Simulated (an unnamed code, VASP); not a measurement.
# One calculation of In2Sb, two programs

```
CELL_PARAMETERS angstrom
5.35699 0.00000 0.00000
-2.67849 4.63929 0.00000
0.00000 0.00000 6.46160
ATOMIC_POSITIONS crystal
In 0.00000 0.00000 0.00000
In 0.00000 0.00000 0.50000
In 0.33333 0.66667 0.75000
In 0.66667 0.33333 0.25000
Sb 0.33333 0.66667 0.25000
Sb 0.66667 0.33333 0.75000
```

Alike in both runs: task relaxation of cell and atoms; functional PBEsol; k mesh 12 × 12 × 6; occupations gaussian, width 0.1 eV; no spin polarisation.

|  | VASP | unnamed code |
| --- | --- | --- |
| version | VASP 6.6.1 | unnamed code |
| potentials or method | VASP PAW PBE potentials, release 64 (In_d, Sb) | scalar-relativistic, plane waves, PAW |
| plane-wave cutoff (eV) | 500 | 420 |
| valence electrons in the cell | 62 | 82 |

The unnamed code gave:

| Property | Result |
| --- | --- |
| gap on the k mesh at the Fermi level, each at its own relaxed structure (eV) | none |
| relaxed volume (Å³/atom) | 26.24 |
| relaxed length of the cell vector where the two differ most in proportion (Å) | 6.395 |

Problem. Which values does VASP return?

Solution. gap on the k mesh at the Fermi level, each at its own relaxed structure (eV): none; relaxed volume (Å³/atom): 26.23; relaxed length of the cell vector where the two differ most in proportion (Å): 6.389.

VASP's potentials were made for PBE, not for PBEsol. A gap of «none» marks a metal or a gap that the smearing closes. VASP's potentials hold 62 valence electrons a cell and the unnamed code's 82, so a difference there can come from the potentials and not from the codes.

Spin-orbit coupling is off throughout.

Run times:

|  | VASP | unnamed code |
| --- | --- | --- |
| wall time | not given | 245 s |
| run on | 1 core | 1 thread |
| processor | AMD EPYC 9R45 (Zen 5) | Arm Neoverse N1 |
| launch command | `mpirun -np 1 vasp_std > vasp.out` | `dft run input.yaml --threads 1 --pin off --max-ram 2560MiB --backend cpu --events-out ev --progress --plain --runs-dir out` |

Each run was timed once on a host shared with other jobs, which can slow it. The unnamed code's time covers its whole relaxation, of 4 steps. The unnamed code was a development build. These times show the scale of the cost.
